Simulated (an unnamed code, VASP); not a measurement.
## Two plane-wave programs on Rh

```
Rh
1.0
     0.00000    1.98450    1.89000
     1.89000    0.00000    1.89000
     1.89000    1.98450    0.00000
Rh
1
Direct
  0.00000 0.00000 0.00000
```

Change from the starting cell: strain +0.0500 x Voigt [0, 1, 0, 0, 0, 0], atoms carried along.

Alike in both runs: task single point; functional PBEsol; k mesh 28 × 28 × 28; occupations gaussian, width 0.15 eV; no spin polarisation.

|  | VASP | unnamed code |
| --- | --- | --- |
| version | VASP 6.6.1 | unnamed code |
| potentials or method | VASP PAW PBE potentials, release 64 (Rh_pv) | scalar-relativistic, plane waves, PAW |
| plane-wave cutoff (eV) | 520 | 420 |
| valence electrons in the cell | 15 | 17 |

|  | VASP | unnamed code | unnamed code less VASP |
| --- | --- | --- | --- |
| gap on the k mesh at the Fermi level (eV) | none | none | - |
| pressure (GPa) | -12.4 | -12.3 | +0.13 |
| traceless stress, the component that is largest in VASP (GPa) | -7.58 | -7.61 | -0.025 |

VASP's potentials were made for PBE, not for PBEsol. A gap of «none» marks a metal or a gap that the smearing closes. With one functional, cell and mesh, what is left measures potentials, basis and numerics. VASP's potentials hold 15 valence electrons a cell and the unnamed code's 17, so a difference there can come from the potentials and not from the codes.

Time and hardware:

|  | VASP | unnamed code |
| --- | --- | --- |
| wall time | not given | 40 s |
| run on | 1 core | 1 thread |
| processor | AMD EPYC 9R45 (Zen 5) | Intel Xeon at 2.5 GHz (Skylake/Cascade Lake) |
| launch command | `mpirun -np 1 vasp_std > vasp.out` | `dft run input.yaml --threads 1 --pin off --max-ram 2560MiB --backend cpu --events-out ev --progress --plain --runs-dir out` |

Each time is that of a single run on a shared host, so it is rough. A time includes anything else that the run computed. The unnamed code was a development build.
